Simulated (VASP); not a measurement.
# Si8GeO16 (a cell with a defect) in VASP: further runs, part 2 of 2

VASP 6.6.1.

## Step 3: Single point, PBE+D3(BJ)

INCAR reads:

```
PREC = Accurate
ENCUT = 520
EDIFF = 1E-6
ISMEAR = -1
SIGMA = 0.05
LREAL = F
LASPH = T
NELM = 120
ALGO = Normal
ISIF = 2
LWAVE = F
LCHARG = F
GGA = PE
IVDW = 12
NBANDS = 89
GGA_COMPAT = F
```

KPOINTS reads:

```
Automatic mesh
0
Gamma
  1 1 1
```

POSCAR reads:

```
Si8GeO16
1.0
   -4.9877000000     -4.9877000000      0.0000000000
    4.9877000000     -4.9877000000      0.0000000000
    0.0000000000      0.0000000000      6.9697000000
Si O Ge
8 16 1
Direct
    0.2881588708      0.5136134892      0.0771769230
    0.0819916996      0.2568217816      0.3508328909
    0.7594281934      0.4836096798      0.5515875863
    0.0350361890      0.7255548650      0.8277687705
    0.8286284259      0.0604186298      0.0370317230
    0.5894299978      0.7469374662      0.2564242363
    0.3284479820     -0.0583836237      0.5827367032
    0.5219941055      0.2246426208      0.8025022598
    0.4287447120      0.6998115364      0.1070347361
    0.9367042926      0.3303727169      0.5187597745
    0.5731399242      0.3858792630      0.6349771152
    0.1067225374      0.6448663713      1.0227125988
    0.8493794735      0.6119955090      0.7211644691
    0.7164624977      0.5640475570      0.3404594172
    0.2300860116      0.4099083746      0.2713316212
    0.3620606692      0.3608176113      0.9200826434
    0.9621569060      0.1867494035      0.1631490595
    0.4976041061      0.8343725565      0.4524011077
    0.2048739900      0.7604807827      0.6741323156
    0.6808950017      0.2187581450      0.9680617530
    0.3657697937      0.0580327606      0.7727592292
    0.2043727570      0.0827134751      0.4397750262
    0.6952001925      0.9263287688      0.1609681909
    0.9433406179      0.9458467831      0.8694491872
    0.7707660846      0.9977244020      0.5959366974
```

Potentials or basis: VASP PAW PBE potentials, release 64 (Si, O, Ge_d).

Command:

```console
cat potpaw_PBE.64/Si/POTCAR potpaw_PBE.64/O/POTCAR potpaw_PBE.64/Ge_d/POTCAR > POTCAR
mpirun -np 1 vasp_gam > vasp.out
```

OUTCAR:

```text
PREC = Accurate
   ENCUT = 520
   EDIFF = 1E-6
   ISMEAR = -1
   LREAL = F
   LASPH = T
   NELM = 120
   ISIF = 2
   GGA = PE
   IVDW = 12
 IVDW          = 12

 ion  position               nearest neighbor table
   1  0.288  0.514  0.077-  15 1.59  16 1.62  12 1.62   9 1.66   4 2.91   6 2.96   2 3.01
   2  0.082  0.257  0.351-  15 1.60  22 1.62  17 1.63  10 1.64   1 3.01   3 3.11   5 3.15
   3  0.759  0.484  0.552-  11 1.59  14 1.61  13 1.62  10 1.67   6 3.02   8 3.03   2 3.11
   4  0.035  0.726  0.828-  12 1.56  19 1.63  13 1.71  24 1.71   1 2.91   7 3.09   5 3.13
   5  0.829  0.060  0.037-  17 1.57  23 1.59  20 1.60  24 1.63   8 2.95   4 3.13   2 3.15
   6  0.589  0.747  0.256-   9 1.57  23 1.61  18 1.63  14 1.68   1 2.96   3 3.02
   7  0.328  0.942  0.583-  21 1.58  22 1.66  19 1.67  18 1.68   8 2.86   4 3.09
   8  0.522  0.225  0.803-  20 1.61  21 1.62  11 1.67  16 1.69  25 2.78   7 2.86   5 2.95   3 3.03

   9  0.429  0.700  0.107-   6 1.57   1 1.66
  10  0.937  0.330  0.519-   2 1.64   3 1.67
  11  0.573  0.386  0.635-   3 1.59   8 1.67
  12  0.107  0.645  0.023-   4 1.56   1 1.62
  13  0.849  0.612  0.721-   3 1.62   4 1.71
  14  0.716  0.564  0.340-   3 1.61   6 1.68
  15  0.230  0.410  0.271-   1 1.59   2 1.60
  16  0.362  0.361  0.920-   1 1.62   8 1.69
  17  0.962  0.187  0.163-   5 1.57   2 1.63
  18  0.498  0.834  0.452-   6 1.63   7 1.68
  19  0.205  0.760  0.674-   4 1.63   7 1.67
  20  0.681  0.219  0.968-   5 1.60   8 1.61
  21  0.366  0.058  0.773-   7 1.58   8 1.62
  22  0.204  0.083  0.440-   2 1.62   7 1.66
  23  0.695  0.926  0.161-   5 1.59   6 1.61
  24  0.943  0.946  0.869-   5 1.63   4 1.71  25 2.29
  25  0.771  0.998  0.596-  24 2.29   8 2.78

  LATTYP: Found a simple tetragonal cell.
 ALAT       =     7.0536729850
 C/A-ratio  =     0.9880951406

  Lattice vectors:

 A1 = (  -4.9877000000,  -4.9877000000,   0.0000000000)
 A2 = (   4.9877000000,  -4.9877000000,   0.0000000000)
 A3 = (   0.0000000000,   0.0000000000,   6.9697000000)

[... 170 lines left out ...]
  Fermi-wavevector in a.u.,A,eV,Ry     =   1.215690  2.297320 20.108067  1.477901
  Thomas-Fermi vector in A             =   2.351068
   LORBIT       =      0    0 simple, 1 ext, 2 COOP (PROOUT), +10 PAW based schemes
   GGA     = PE    functional components
   LHFCALC =     F    Hartree Fock is set to
   AEXX    =    0.0000 exact exchange contribution
   IVDW    =    12    specifies the selected vdW correction
   LEPSILON=     F    determine dielectric tensor
   LRPA    =     F    only Hartree local field effects (RPA)
 non-spin polarized calculation
  energy-cutoff  :      520.00
  volume of cell :      346.77
 maximum number of plane-waves:      4657
 NGX is ok and might be reduce to    54

 number of electron     141.9999984 magnetization

 Free energy of the ion-electron system (eV)
  ---------------------------------------------------
  ext. energy  EPLUGINS =         0.00000000
  ---------------------------------------------------
  free energy    TOTEN  =      -187.49733610 eV

  energy without entropy =     -187.49732544  energy(sigma->0) =     -187.49733077

 E-fermi :   5.1653     XC(G=0):  -8.8574

 val. band max:        4.5434043646   @ k =   0.0000   0.0000   0.0000
 cond. band min:       5.7872454805   @ k =   0.0000   0.0000   0.0000
 fundamental gap:      1.2438411159
 Fermi energy:         5.1653249367

 k-point     1 :       0.0000    0.0000    0.0000
  band No.  band energies     occupation
      1     -20.6464      2.00000
      2     -20.6375      2.00000
      3     -20.2695      2.00000
      4     -20.2544      2.00000
      5     -20.1400      2.00000
      6     -18.8696      2.00000
[... 75 lines left out ...]
     82       9.9579      0.00000
     83      10.0920      0.00000
 [bands above 83 left out]

------------------------ aborting loop because EDIFF is reached ----------------------------------------

 Edisp (eV)   -3.50520

 E8    (eV) :    -1.2103

  FORCE on cell =-STRESS in cart. coord.  units (eV):
  Direction    XX          YY          ZZ          XY          YZ          ZX
  --------------------------------------------------------------------------------------
  -------------------------------------------------------------------------------------
  Total       0.63330    12.32288    11.99895     2.66609    -4.06945    -5.25507
  in kB       2.92600    56.93483    55.43819    12.31802   -18.80188   -24.27974
  external pressure =       38.43 kB  Pullay stress =        0.00 kB

 VOLUME and BASIS-vectors are now :
 -----------------------------------------------------------------------------
  energy-cutoff  :      520.00
  volume of cell :      346.77
      direct lattice vectors                 reciprocal lattice vectors
    -4.987700000 -4.987700000  0.000000000    -0.100246607 -0.100246607  0.000000000
     4.987700000 -4.987700000  0.000000000     0.100246607 -0.100246607  0.000000000
     0.000000000  0.000000000  6.969700000     0.000000000  0.000000000  0.143478198

 POSITION                                       TOTAL-FORCE (eV/Angst)
 -----------------------------------------------------------------------------------
      1.12450     -3.99900      0.53790        -1.239363     -0.711812     -1.468460
      0.87200     -1.68990      2.44520        -0.885331      1.155833     -0.048441
     -1.37570     -6.19990      3.84440        -1.417302     -0.073176      0.528411
      3.44410     -3.79360      5.76930         2.124757      0.291128     -3.295957
     -3.83160     -4.43430      0.25810         0.952673      0.235172      0.213725
      0.78560     -6.66540      1.78720        -0.764364     -1.078732      1.133489
[... 17 lines left out ...]
      0.01250     -9.42270      6.05980        -0.668485      0.403737     -0.136878
      1.13200     -8.82070      4.15350         0.000349     -0.377153     -0.648406
 -----------------------------------------------------------------------------------
    total drift:                                0.002213     -0.001083      0.000146

  FREE ENERGIE OF THE ION-ELECTRON SYSTEM (eV)
  ---------------------------------------------------
  free  energy   TOTEN  =      -191.0025390302 eV

  energy  without entropy=     -191.0025283779  energy(sigma->0) =     -191.00253370
```

stdout:

```text
POSCAR found type information on POSCAR SiO Ge
 POSCAR found :  3 types and      25 ions
 scaLAPACK will be used
 -----------------------------------------------------------------------------
|                                                                             |
|                                                                             |
|     You have a (more or less) 'large supercell' and for larger cells it     |
|     might be more efficient to use real-space projection operators.         |
|     Therefore, try LREAL= Auto in the INCAR file.                           |
|     Mind: For very accurate calculation, you might also keep the            |
|     reciprocal projection scheme (i.e. LREAL=.FALSE.).                      |
|                                                                             |
 -----------------------------------------------------------------------------

 LDA part: xc-table for (Slater+PW92), standard interpolation
 POSCAR, INCAR and KPOINTS ok, starting setup
 FFT: planning ... GRIDC
 FFT: planning ... GRID_SOFT
 FFT: planning ... GRID
 WAVECAR not read
 entering main loop
```

Wall time 70 s (1 thread of Intel Xeon 8481C, shared host); peak memory 0.38 GiB.

Results:

```yaml
Free_energy: -191.0025 eV
Pressure: 3.8 GPa
Largest_force: 3.932 eV/Å
Dispersion_energy_per_atom: -0.140 eV
```

Forces in eV/Å, atoms in the order of the input:
```
Si  -1.239 -0.712 -1.468
Si  -0.885  1.156 -0.048
Si  -1.417 -0.073  0.528
Si   2.125  0.291 -3.296
Si   0.953  0.235  0.214
Si  -0.764 -1.079  1.133
Si   0.375  2.334 -1.473
Si   0.631 -0.995 -0.602
O   -1.064  1.359 -0.420
O   -0.194  0.284 -0.243
O    0.402  0.341 -0.392
O    0.169  1.568  0.451
O    0.203 -2.085  1.358
O    1.565 -0.724 -1.406
O    0.072 -0.475  1.174
O    1.713 -0.501  1.102
O   -0.927 -1.719  1.461
O    1.500  0.095  1.741
O   -0.008  0.000 -0.669
O    0.089 -0.653  0.152
O   -0.138  0.304  0.623
O   -1.086  0.086  0.273
O   -1.403  0.936  0.593
O   -0.668  0.404 -0.137
Ge   0.000 -0.377 -0.648
```

Caveat: the k points lie up to 0.90 Å⁻¹ apart, too coarse for converged energies, forces and pressures; the atoms stand as in a frame of molecular dynamics.
